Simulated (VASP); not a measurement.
Set up this calculation in VASP 6.6.1, as the native input.

| Property | Result |
| --- | --- |
| Task | single point |
| Functional | PBE |
| Dispersion | D3(BJ) |
| Potentials or basis | VASP PAW PBE potentials, release 64 (Ba_sv, Ti_sv, O_h) |
| Cutoff | 1340 eV |
| k mesh | 6 × 6 × 6 |
| Occupations | gaussian, width 0.02 eV |
| Spin | no spin polarisation |
| Dipole correction | no |
| Further INCAR settings | ALGO = Normal; EDIFF = 1e-06; NBANDS = 28 |

The structure of BaTiO3 lies in POSCAR:

```
BaTiO3
1.0
    2.8366846842      1.6377606660      2.3276591172
   -2.8366846842      1.6377606660      2.3276591172
    0.0000000000     -3.2755213321      2.3276591172
Ba Ti O
1 1 3
Direct
    0.0027532465      0.0027532465      0.0027532465
    0.5153616719      0.5153616719      0.5153616719
    0.4893960006      0.4893960006      0.9817930805
    0.4893960006      0.9817930805      0.4893960006
    0.9817930805      0.4893960006      0.4893960006
```

The input as run:

INCAR

```
SYSTEM = BaTiO3
  PREC = Accurate
  ENCUT = 1340
  EDIFF = 1E-6
  ISMEAR = 0
  SIGMA = 0.02
  LREAL = .FALSE.
  LASPH = .TRUE.
  NELM = 120
  ALGO = Normal
  ISIF = 2
  LWAVE = .FALSE.
  LCHARG = .FALSE.
  GGA = PE
  IVDW = 12
  NBANDS = 28
  GGA_COMPAT = .FALSE.
```

KPOINTS

```
Automatic mesh
0
G
  6 6 6
  0 0 0
```

Potentials or basis: VASP PAW PBE potentials, release 64 (Ba_sv, Ti_sv, O_h).

Run with:

```sh
$ cat potpaw_PBE.64/Ba_sv/POTCAR potpaw_PBE.64/Ti_sv/POTCAR potpaw_PBE.64/O_h/POTCAR > POTCAR
$ mpirun -np 1 vasp_std > vasp.out
```

It gave:

```yaml
Pressure: 1.5 GPa
Largest_force: 0.040 eV/Å
Band_gap_on_the_k_mesh: 2.40 eV (least direct gap 2.82 eV)
Dispersion_energy_per_atom: -0.262 eV
```

Caveat: spin-orbit coupling is left out, which moves the levels of the heavy elements.

Wall time 3.6 min on 1 thread of Intel(R) Xeon(R) Platinum 8259CL CPU @ 2.50GHz (Skylake/Cascade Lake), on a shared host, peak memory 0.49 GiB.
